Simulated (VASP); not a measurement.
Input of a VASP 6.6.1 run:

Contents of INCAR:

```
PREC = Accurate ; ENCUT = 600
EDIFF = 1E-6 ; ISMEAR = 0
SIGMA = 0.01 ; LREAL = False
LASPH = True ; NELM = 120
ALGO = Normal ; ISIF = 2
LWAVE = False ; LCHARG = False
GGA = CA ; NBANDS = 16
GGA_COMPAT = False
```

Contents of KPOINTS:

```
regular mesh
0
Gamma
  6 6 4
```

The input POSCAR:

```
Mg2SO
1.0
    3.6271708449      0.0000000000      0.0000000000
   -1.8135854225      3.1412220956      0.0000000000
    0.0000000000      0.0000000000      5.9229709337
O S Mg
1 1 2
Direct
    0.6666666667      0.3333333333     -0.0001401527
    0.3333333333      0.6666666667      0.4966184832
    0.6666666667      0.3333333333      0.6701691248
    0.3333333333      0.6666666667      0.0833525446
```

Potentials or basis: VASP PAW LDA potentials, release 64 (O, S, Mg).

Run with:

```console
$ cat potpaw_LDA.64/O/POTCAR potpaw_LDA.64/S/POTCAR potpaw_LDA.64/Mg/POTCAR > POTCAR
$ mpirun -np 1 vasp_std > vasp.out
```

(1) What does it give for the band gap on the k mesh?

(2) Estimate the pressure.

(3) Estimate the largest force.

## Answers

(1) 1.36 eV.

(2) -3.4 GPa.

(3) 0.059 eV/Å.

Caveat: the cell stands under tension.

Run time: the LDA single point behind this (4 atoms in its input) took 33 s on one MPI rank of Intel Xeon 8259CL. The host was shared with other jobs.
